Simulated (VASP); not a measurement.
Crystal: BN (zincblende type).

```
B N
1.0
     0.00000    2.15443    2.15443
     2.15443    0.00000    2.15443
     2.15443    2.15443    0.00000
B N
1 1
Direct
  0.00000 0.00000 0.00000
  0.25000 0.25000 0.25000
```

| Quantity | Value |
| --- | --- |
| Program | VASP 6.6.1 |
| Task | relaxation of cell and atoms |
| Functional | PBE |
| Potentials or basis | VASP PAW PBE potentials, release 64 (B, N) |
| Cutoff | 600 eV |
| k mesh | 13 × 13 × 13 |
| Occupations | fermi-dirac, width 0.02 eV |
| Spin | no spin polarisation |

At the start: pressure -70.7 GPa; volume 10.00 Å³/atom.

Problem. Where does the relaxation end?

Solution. Over 6 steps the energy falls by 1369.9 meV/atom and the volume is 5.96 Å³/atom (-40.4 %); space group F-43m (No. 216, to 0.1 Å) before and after.

The path:
```csv
step,energy change (eV),largest force (eV/Å),pressure (GPa),volume (Å³)
1,0.0000,0.0000,-70.66,20.00
2,-2.1200,0.0000,107.30,9.76
3,-2.7395,0.0000,-1.77,11.97
4,-2.7392,0.0000,2.44,11.84
5,-2.7393,0.0000,-2.19,11.99
6,-2.7398,0.0000,0.01,11.92
```

Final structure:
```cif
data_structure
_symmetry_space_group_name_H-M 'P 1'
_symmetry_Int_Tables_number 1
_cell_length_a 2.5639
_cell_length_b 2.5639
_cell_length_c 2.5639
_cell_angle_alpha 60.000
_cell_angle_beta 60.000
_cell_angle_gamma 60.000
_cell_volume 11.92
loop_
_atom_site_label
_atom_site_type_symbol
_atom_site_fract_x
_atom_site_fract_y
_atom_site_fract_z
_atom_site_occupancy
B1 B 0.00000 0.00000 0.00000 1
N1 N 0.25000 0.25000 0.25000 1
```

Caveat: the volume moved by over 15 % at a fixed basis, so the end points are rough.

Timing: the PBE cell relaxation behind this (2 atoms in its input) took 30 s (wall time) on one MPI rank of Intel Xeon 8481C. The command was `mpirun -np 1 vasp_std > vasp.out`. The host was shared with other jobs.
